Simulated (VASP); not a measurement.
Input of a VASP 6.6.1 run:

INCAR

```
SYSTEM = KI
PREC = Accurate
ENCUT = 520
EDIFF = 1E-8
ISMEAR = 0
SIGMA = 0.01
LREAL = .False.
LASPH = .True.
NELM = 100
ALGO = Normal
ISIF = 2
LWAVE = .False.
LCHARG = .True.
NBANDS = 24
IBRION = 8
NSW = 1
```

Contents of KPOINTS:

```
regular mesh
0
Gamma
  4 4 2
  0 0 0
```

POSCAR

```
KI
1.0
    2.5126600000     -4.2552270000      0.0000000000
    2.5126600000      4.2552270000      0.0000000000
    0.0000000000      0.0000000000      8.6765890000
K I
2 2
Direct
    0.5000000000      0.5000000000      0.5000000000
    0.5000000000      0.5000000000      0.0000000000
    0.8402300000      0.1597700000      0.2500000000
    0.1597700000      0.8402300000      0.7500000000
```

Potentials or basis: VASP PAW LDA potentials, release 64 (K_sv, I).

The run is started by

```console
$ cat potpaw_LDA.64/K_sv/POTCAR potpaw_LDA.64/I/POTCAR > POTCAR
$ mpirun -np 1 vasp_std > vasp.out
```

Estimate the highest phonon frequency at Γ, LO-TO splitting left out.

126 cm⁻¹.

Phonon frequencies in cm⁻¹ (negative: imaginary):
```
              q point                        frequencies
(0.000, 0.000, 0.000)  0 0 0 38 40 57 58 64 72 78 78 126
```

Caveat: the k points lie up to 0.36 Å⁻¹ apart; the cell stands under pressure or tension, which shifts response properties.

Run time: the LDA phonon run behind this took 18 min (wall time) on one MPI rank of Intel Xeon Platinum 8488C (Sapphire Rapids). The host was shared with other jobs.
